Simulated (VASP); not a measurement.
Set up this calculation in VASP 6.6.1, as the native input.

```yaml
Task: single point
Functional: PBE
Potentials_or_basis: VASP PAW PBE potentials, release 64 (Mn_sv)
Cutoff: 600 eV
k_mesh: 8 × 8 × 4
Occupations: tetrahedron
Spin: no spin polarisation
Hubbard_terms: Mn d U = 5.0 eV
Dipole_correction: no
Second_run: valence_matched
Further_INCAR_settings: ALGO = Normal; EDIFF = 1e-06; NBANDS = 22
```

The structure of Mn lies in POSCAR:

```
Mn
1.0
    1.2314460000      2.1329270000      0.0000000000
   -1.2314460000      2.1329270000      0.0000000000
    0.0000000000      0.0000000000      4.6447100000
Mn
2
Direct
    0.3333300000      0.3333400000      0.2500000000
    0.6666600000      0.6666700000      0.7500000000
```

These files were run (other wordings do the same):

INCAR

```
SYSTEM = Mn
ALGO = Normal
EDIFF = 1E-6
ENCUT = 600
GGA = PE
GGA_COMPAT = .FALSE.
ISIF = 2
ISMEAR = -5
LASPH = .TRUE.
LCHARG = .FALSE.
LDAU = .TRUE.
LDAUJ = 0
LDAUL = 2
LDAUPRINT = 1
LDAUTYPE = 2
LDAUU = 5
LMAXMIX = 4
LREAL = .FALSE.
LWAVE = .FALSE.
NBANDS = 22
NELM = 200
PREC = Accurate
SIGMA = 0.1
```

KPOINTS

```
k-points
0
G
  8 8 4
  0 0 0
```

Potentials or basis: VASP PAW PBE potentials, release 64 (Mn_sv).

Command:

```console
$ cat potpaw_PBE.64/Mn_sv/POTCAR > POTCAR
$ mpirun -np 1 vasp_std > vasp.out
```

Results of the run:

```
Pressure               : -16.5 GPa
Band gap on the k mesh : zero (band 15 reaches 13.22 eV, above the bottom of band 16 at 11.02 eV)
```

Caveat: the k points lie up to 0.37 Å⁻¹ apart; the run has no spin polarisation; U without spin polarisation on a metal has little footing; the U is typed as a test and isn't derived for this compound; tetrahedron occupations give inexact forces and stress in metals.

Wall time 55 s on 1 thread of Intel(R) Xeon(R) Platinum 8259CL CPU @ 2.50GHz (Skylake/Cascade Lake), on a shared host, peak memory 0.16 GiB.
